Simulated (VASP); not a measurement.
# ZnSe (F-43m) in VASP: relaxation of cell and atoms with LDA

Aim: the relaxation of cell and atoms of ZnSe with LDA.

Everything below comes from runs of VASP 6.6.1. Logs are shortened: lines on timing, memory, paths and dates and some standing lists are left out, and cuts for length are marked.

**1. The cell of the first run**

It takes space group F-43m (No. 216, cubic). Conventional cell: a = 5.665 Å, b = 5.665 Å, c = 5.665 Å, α = 90.00°, β = 90.00°, γ = 90.00°. Within 3.2 Å of Zn (site symmetry -43m) lie 4 Se at 2.45 Å. Se (site symmetry -43m) has 4 Zn at 2.45 Å within 3.2 Å.

**2. Relaxation of cell and atoms, LDA**

File INCAR:

```
SYSTEM = ZnSe
  PREC = Accurate
  ENCUT = 500
  EDIFF = 1E-7
  ISMEAR = 0
  SIGMA = 0.02
  LREAL = .False.
  LASPH = .True.
  NELM = 120
  ALGO = Normal
  ISIF = 3
  LWAVE = .False.
  LCHARG = .False.
  GGA = CA
  IBRION = 2
  NSW = 100
  EDIFFG = -0.002
  GGA_COMPAT = .False.
  NELMIN = 4
```

File KPOINTS:

```
regular mesh
0
Gamma
  8 8 8
  0 0 0
```

File POSCAR:

```
ZnSe
1.0
    0.0000000000      2.8324425400      2.8324425400
    2.8324425400      0.0000000000      2.8324425400
    2.8324425400      2.8324425400      0.0000000000
Zn Se
1 1
Direct
    0.0000000000      0.0000000000      0.0000000000
    0.2500000000      0.2500000000      0.2500000000
```

Potentials or basis: VASP PAW LDA potentials, release 64 (Zn, Se).

Launch:

```bash
cat potpaw_LDA.64/Zn/POTCAR potpaw_LDA.64/Se/POTCAR > POTCAR
mpirun -np 1 vasp_std > vasp.out
```

OUTCAR:

```text
SYSTEM = ZnSe
   PREC = Accurate
   ENCUT = 500
   EDIFF = 1E-7
   ISMEAR = 0
   LREAL = .False.
   LASPH = .True.
   NELM = 120
   ISIF = 3
   GGA = CA
   IBRION = 2
   NSW = 100
   EDIFFG = -0.002
   NELMIN = 4

 ion  position               nearest neighbor table
   1  0.000  0.000  0.000-   2 2.45   2 2.45   2 2.45   2 2.45
   2  0.250  0.250  0.250-   1 2.45   1 2.45   1 2.45   1 2.45

  LATTYP: Found a face centered cubic cell.
 ALAT       =     5.6648850800

  Lattice vectors:

 A1 = (   0.0000000000,   2.8324425400,   2.8324425400)
 A2 = (   2.8324425400,   0.0000000000,   2.8324425400)
 A3 = (   2.8324425400,   2.8324425400,   0.0000000000)

Analysis of symmetry for initial positions (statically):
=====================================================================
 Subroutine PRICEL returns:
 Original cell was already a primitive cell.

 Routine SETGRP: Setting up the symmetry group for a
 face centered cubic supercell.

 Subroutine GETGRP returns: Found 24 space group operations
 (whereof 24 operations were pure point group operations)
 out of a pool of 48 trial point group operations.

The static configuration has the point symmetry T_d .

Analysis of symmetry for dynamics (positions and initial velocities):
=====================================================================
 Subroutine PRICEL returns:
 Original cell was already a primitive cell.

 Routine SETGRP: Setting up the symmetry group for a
 face centered cubic supercell.

 Subroutine GETGRP returns: Found 24 space group operations
 (whereof 24 operations were pure point group operations)
 out of a pool of 48 trial point group operations.

The dynamic configuration has the point symmetry T_d .

 Subroutine INISYM returns: Found 24 space group operations
 (whereof 24 operations are pure point group operations),
 and found     1 'primitive' translations

----------------------------------------------------------------------------------------

                                     Primitive cell

  volume of cell :      45.4478

  direct lattice vectors                    reciprocal lattice vectors
     0.000000000  2.832442540  2.832442540    -0.176526088  0.176526088  0.176526088
     2.832442540  0.000000000  2.832442540     0.176526088 -0.176526088  0.176526088
     2.832442540  2.832442540  0.000000000     0.176526088  0.176526088 -0.176526088

  length of vectors
     4.005678655  4.005678655  4.005678655     0.305752153  0.305752153  0.305752153

  position of ions in fractional coordinates (direct lattice)
     0.000000000  0.000000000  0.000000000
     0.250000000  0.250000000  0.250000000

  ion indices of the primitive-cell ions
   primitive index   ion index
                 1           1
                 2           2

----------------------------------------------------------------------------------------

 KPOINTS: regular mesh

Automatic generation of k-mesh.
 Grid dimensions read from file:
 generate k-points for:    8    8    8

 Generating k-lattice:

  Cartesian coordinates                     Fractional coordinates (reciprocal lattice)
    -0.022065761  0.022065761  0.022065761     0.125000000  0.000000000  0.000000000
     0.022065761 -0.022065761  0.022065761     0.000000000  0.125000000  0.000000000
     0.022065761  0.022065761 -0.022065761     0.000000000  0.000000000  0.125000000

  Length of vectors
     0.038219019  0.038219019  0.038219019

  Shift w.r.t. Gamma in fractional coordinates (k-lattice)
     0.000000000  0.000000000  0.000000000

 Subroutine IBZKPT returns following result:
 ===========================================

 Found     29 irreducible k-points:

 Following reciprocal coordinates:
            Coordinates               Weight
  0.000000  0.000000  0.000000      1.000000
  0.125000  0.000000  0.000000      8.000000
  0.250000  0.000000  0.000000      8.000000
  0.375000  0.000000  0.000000      8.000000
  0.500000  0.000000  0.000000      4.000000
  0.125000  0.125000  0.000000      6.000000
[... 16 lines left out ...]
  0.500000  0.250000  0.125000     48.000000
 -0.375000  0.250000  0.125000     24.000000
 [... further k-points ...]
   k-points           NKPTS =     29   k-points in BZ     NKDIM =     29   number of bands    NBANDS=     13
   number of dos      NEDOS =    301   number of ions     NIONS =      2
   total plane-waves  NPLWV =  27000
   dimension x,y,z NGX =    30 NGY =   30 NGZ =   30
   dimension x,y,z NGXF=    60 NGYF=   60 NGZF=   60
   ions per type =               1   1
   NGX,Y,Z   is equivalent  to a cutoff of  12.45, 12.45, 12.45 a.u.
   NGXF,Y,Z  is equivalent  to a cutoff of  24.90, 24.90, 24.90 a.u.
 SYSTEM =  ZnSe
   PREC   = accura    normal or accurate (medium, high low for compatibility)
   ISTART =      0    job   : 0-new  1-cont  2-samecut
   ICHARG =      2    charge: 1-file 2-atom 10-const
   ISPIN  =      1    spin polarized calculation?
   LNONCOLLINEAR =      F non collinear calculations
   LSORBIT =      F    spin-orbit coupling
   LASPH  =      T    aspherical Exc in radial PAW
   ENCUT  =  500.0 eV  36.75 Ry    6.06 a.u.   7.30  7.30  7.30*2*pi/ulx,y,z
   NELM   =    120;   NELMIN=  4; NELMDL= -5     # of ELM steps
   EDIFF  = 0.1E-06   stopping-criterion for ELM
   LREAL  =      F    real-space projection
   EDIFFG = -.2E-02   stopping-criterion for IOM
   NSW    =    100    number of steps for IOM
   IBRION =      2    ionic relax: 0-MD 1-quasi-New 2-CG
   NFREE  =      1    steps in history (QN), initial steepest desc. (CG)
   ISIF   =      3    stress and relaxation
   ISYM   =      2    0-nonsym 1-usesym 2-fastsym
   POTIM  = 0.5000    time-step for ionic-motion
   TEBEG  =    0.0;   TEEND  =   0.0 temperature during run
   PSTRESS=    0.0 pullay stress
   NELECT =      18.0000    total number of electrons
   NUPDOWN=      -1.0000    fix difference up-down
   EMIN   =  10.00;   EMAX   =-10.00  energy-range for DOS
   EFERMI =   0.00;   METHOD = LEGACY
   ISMEAR =     0;   SIGMA  =   0.02  broadening in eV -4-tet -1-fermi 0-gaus
   EFERMI_NEDOS =   21; number of points for ismear=-14 and -15
   IALGO  =     38    algorithm
   IMIX   =      4    mixing-type and parameters
     AMIX     =   0.40;   BMIX     =  1.00
     AMIX_MAG =   1.60;   BMIX_MAG =  1.00
  volume/ion in A,a.u.               =      22.72       153.35
  Fermi-wavevector in a.u.,A,eV,Ry     =   1.202249  2.271922 19.665909  1.445404
  Thomas-Fermi vector in A             =   2.338036
   LORBIT       =      0    0 simple, 1 ext, 2 COOP (PROOUT), +10 PAW based schemes
   GGA     = CA    functional components
   LHFCALC =     F    Hartree Fock is set to
   AEXX    =    0.0000 exact exchange contribution
   IVDW    =     0    specifies the selected vdW correction
   LEPSILON=     F    determine dielectric tensor
   LRPA    =     F    only Hartree local field effects (RPA)
 conjugate gradient relaxation of ions
 non-spin polarized calculation
 Gauss-broadening in eV      SIGMA  =   0.02
  energy-cutoff  :      500.00
  volume of cell :       45.45
 maximum number of plane-waves:      1174
 NGX is ok and might be reduce to    30

--------------------------------------- Ionic step        1  -------------------------------------------

 number of electron      18.0000010 magnetization

 Free energy of the ion-electron system (eV)
  ---------------------------------------------------
  ext. energy  EPLUGINS =         0.00000000
  ---------------------------------------------------
  free energy    TOTEN  =        -7.35162636 eV

  energy without entropy =       -7.35162636  energy(sigma->0) =       -7.35162636

------------------------ aborting loop because EDIFF is reached ----------------------------------------

  FORCE on cell =-STRESS in cart. coord.  units (eV):
  Direction    XX          YY          ZZ          XY          YZ          ZX
  --------------------------------------------------------------------------------------
  -------------------------------------------------------------------------------------
  Total       -0.8548870     -0.8548870     -0.8548870      0.0000000     -0.0000000      0.0000000
  in kB      -30.1374131    -30.1374131    -30.1374131      0.0000000     -0.0000000      0.0000000
  external PRESSURE =     -30.1374131 kB  Pullay stress =       0.0000000 kB
[... 57 lines left out ...]
  energy  without entropy=       -7.3696268164  energy(sigma->0) =       -7.36962682

--------------------------------------- Ionic step        3  -------------------------------------------

 number of electron      17.9999987 magnetization

 Free energy of the ion-electron system (eV)
  ---------------------------------------------------
  ext. energy  EPLUGINS =         0.00000000
  ---------------------------------------------------
  free energy    TOTEN  =        -7.37202468 eV

  energy without entropy =       -7.37202468  energy(sigma->0) =       -7.37202468

 E-fermi :   2.0556     XC(G=0):  -9.9150

 val. band max:        1.9445658465   @ k =   0.0000   0.0000   0.0000
 cond. band min:       3.2128525921   @ k =   0.0000   0.0000   0.0000
 fundamental gap:      1.2682867456
 Fermi energy:         2.0555769537

 k-point     1 :       0.0000    0.0000    0.0000
  band No.  band energies     occupation
      1     -11.6669      2.00000
      2      -4.9200      2.00000
      3      -4.9200      2.00000
      4      -4.9200      2.00000
      5      -4.5162      2.00000
      6      -4.5162      2.00000
      7       1.9446      2.00000
      8       1.9446      2.00000
      9       1.9446      2.00000
     10       3.2129      0.00000
     11       7.6297      0.00000
     12       7.6297      0.00000
     13       7.6297      0.00000
[... 353 lines left out ...]
 k-point    24 :      -0.3750    0.2500    0.1250
  band No.  band energies     occupation
      1     -10.6398      2.00000
      2      -4.8116      2.00000
      3      -4.7674      2.00000
      4      -4.5562      2.00000
      5      -4.5091      2.00000
      6      -4.2797      2.00000
      7      -3.2900      2.00000
      8      -0.6786      2.00000
      9       0.3374      2.00000
     10       6.1837      0.00000
     11       7.3092      0.00000
     12       9.3713      0.00000
     13      10.6282      0.00000

 [... further k-points ...]

------------------------ aborting loop because EDIFF is reached ----------------------------------------

  FORCE on cell =-STRESS in cart. coord.  units (eV):
  Direction    XX          YY          ZZ          XY          YZ          ZX
  --------------------------------------------------------------------------------------
  -------------------------------------------------------------------------------------
  Total       -0.0011914     -0.0011914     -0.0011914     -0.0000000     -0.0000000     -0.0000000
  in kB       -0.0440172     -0.0440172     -0.0440172     -0.0000000     -0.0000000     -0.0000000
  external PRESSURE =      -0.0440172 kB  Pullay stress =       0.0000000 kB
[... 17 lines left out ...]
  FREE ENERGIE OF THE ION-ELECTRON SYSTEM (eV)
  ---------------------------------------------------
  free  energy   TOTEN  =        -7.3720246779 eV

  energy  without entropy=       -7.3720246779  energy(sigma->0) =       -7.37202468

 reached required accuracy - stopping structural energy minimisation
```

It took 38 s on 1 thread of Intel Xeon 8481C, shared host; peak memory 0.16 GiB.

What came out:

```
Free energy                           : -7.3720 eV
Relaxed volume                        : 21.68 Å³/atom
Relaxed cell                          : a = 3.944 Å, b = 3.944 Å, c = 3.944 Å, α = 60.00°, β = 60.00°, γ = 60.00°
Space group after relaxing (to 0.1 Å) : F-43m (No. 216)
Energy gained by relaxing             : 10.2 meV/atom
Ionic steps                           : 3
Pressure after relaxing               : 0.0 GPa
Band gap on the k mesh                : 1.27 eV
```

Step by step:
| step | energy change (eV) | largest force (eV/Å) | pressure (GPa) | volume (Å³) |
| --- | --- | --- | --- | --- |
| 1 | 0.0000 | 0.0000 | -3.01 | 45.45 |
| 2 | -0.0180 | 0.0000 | 1.14 | 42.69 |
| 3 | -0.0204 | 0.0000 | 0.00 | 43.36 |

Final structure:
```yaml
crystal:
  lattice:
    - [0.00000, 2.78849, 2.78849]
    - [2.78849, 0.00000, 2.78849]
    - [2.78849, 2.78849, 0.00000]
  atoms:
    - { symbol: Zn, position: [0.00000, 0.00000, 0.00000] }
    - { symbol: Se, position: [0.25000, 0.25000, 0.25000] }
```

Levels at points of the mesh, in eV from the valence-band top:
```csv
k point,band 5,band 6,band 7,band 8,band 9,band 10,band 11,band 12,band 13
"(0.00, 0.00, 0.00)",-6.46,-6.46,0.00,0.00,0.00,1.27,5.69,5.69,5.69
"(0.50, 0.00, 0.00)",-6.44,-6.28,-5.61,-0.95,-0.95,2.46,6.27,6.27,8.48
"(0.50, 0.50, 0.00)",-6.41,-6.26,-5.04,-2.38,-2.38,2.70,3.32,10.89,11.42
```
